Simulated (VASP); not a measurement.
A run of VASP 6.6.1 is set up as follows.

Contents of INCAR:

```
PREC = Accurate ; ENCUT = 500
EDIFF = 1E-6 ; ISMEAR = 0
SIGMA = 0.15 ; LREAL = False
LASPH = True ; NELM = 200
ALGO = Normal ; ISIF = 2
LWAVE = False ; LCHARG = True
GGA = PE ; LELF = True
LVHAR = True ; NBANDS = 28
GGA_COMPAT = False ; LMAXMIX = 6
```

Contents of KPOINTS:

```
Automatic mesh
0
Gamma
  3 3 3
```

Contents of POSCAR:

```
PrYSe3
1.0
    5.5458558880      0.0000000000      0.0000000000
    0.0000000000      5.5458558880      0.0000000000
    0.0000000000      0.0000000000      5.5568578447
Pr Y Se
1 1 3
Direct
    0.0000000000      0.0000000000      0.0000000000
    0.5000000000      0.5000000000      0.5000000000
    0.0000000000      0.0000000000      0.5000000000
    0.5000000000      0.0000000000      0.0000000000
    0.0000000000      0.5000000000      0.0000000000
```

Potentials or basis: VASP PAW PBE potentials, release 64 (Pr_3, Y_sv, Se), 4f in core.

Run with:

```sh
$ cat potpaw_PBE.64/Pr_3/POTCAR potpaw_PBE.64/Y_sv/POTCAR potpaw_PBE.64/Se/POTCAR > POTCAR
$ mpirun -np 1 vasp_std > vasp.out
```

Estimate the band gap on the k mesh.

zero (filled and empty bands touch).

What does it give for the pressure?

0.6 GPa.

Stress tensor (GPa, compression positive):
```
0.69 0.00 0.00
0.00 0.69 0.00
0.00 0.00 0.51
```

Caveat: the k points lie up to 0.38 Å⁻¹ apart; spin-orbit coupling is left out, which moves the levels of the heavy elements; the 4f electrons are frozen in the core, so they carry no moment and show no levels; the run has no spin polarisation. With open d or f shells a metallic result of PBE can be an artefact of self-interaction; +U or a hybrid may open a gap.

Run time: the PBE single point behind this (5 atoms in its input) took 86 s on one MPI rank of AMD EPYC 7R43 (Zen 3). The host was shared with other jobs.
